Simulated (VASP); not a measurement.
Here is a VASP 6.6.1 calculation.

Contents of INCAR:

```
SYSTEM = BAs
PREC = Accurate ; ENCUT = 520
EDIFF = 1E-6 ; ISMEAR = 0
SIGMA = 0.1 ; LREAL = .False.
LASPH = .True. ; NELM = 80
ALGO = Normal ; ISIF = 2
LWAVE = .False. ; LCHARG = .False.
GGA = PE ; NBANDS = 21
```

The input KPOINTS:

```
regular mesh
0
Gamma
  6 6 4
  0 0 0
```

The input POSCAR:

```
BAs
1.0
    4.8977363618      0.0000000000      0.0000000000
   -2.4488681809      4.2415641104      0.0000000000
    0.0000000000      0.0000000000      3.9515827465
B As
3 3
Direct
    0.5000000000      0.0000000000      0.0000000000
    0.5000000000      0.5000000000      0.0000000000
    0.0000000000      0.5000000000      0.0000000000
    0.0000000000      0.0000000000      0.0000000000
    0.3333333333      0.6666666667      0.5000000000
    0.6666666667      0.3333333333      0.5000000000
```

Potentials or basis: VASP PAW PBE potentials, release 64 (B, As).

The run is started by

```bash
$ cat potpaw_PBE.64/B/POTCAR potpaw_PBE.64/As/POTCAR > POTCAR
$ mpirun -np 1 vasp_std > vasp.out
```

Task: What does it give for the band gap on the k mesh?

Result: Zero (bands 12 and 13 overlap by 1.10 eV).

Task: What does it give for the pressure?

Result: -0.4 GPa.

Stress tensor (GPa, compression positive):
```
 0.48  0.00  0.00
 0.00  0.48  0.00
 0.00  0.00 -2.09
```

Caveat: the k points lie up to 0.40 Å⁻¹ apart, too coarse for converged energies and pressures of a metal.

Cost: the PBE single point behind this (6 atoms in its input) took 20 s on one MPI rank of AMD EPYC 9R45 (Zen 5). The host was shared with other jobs.
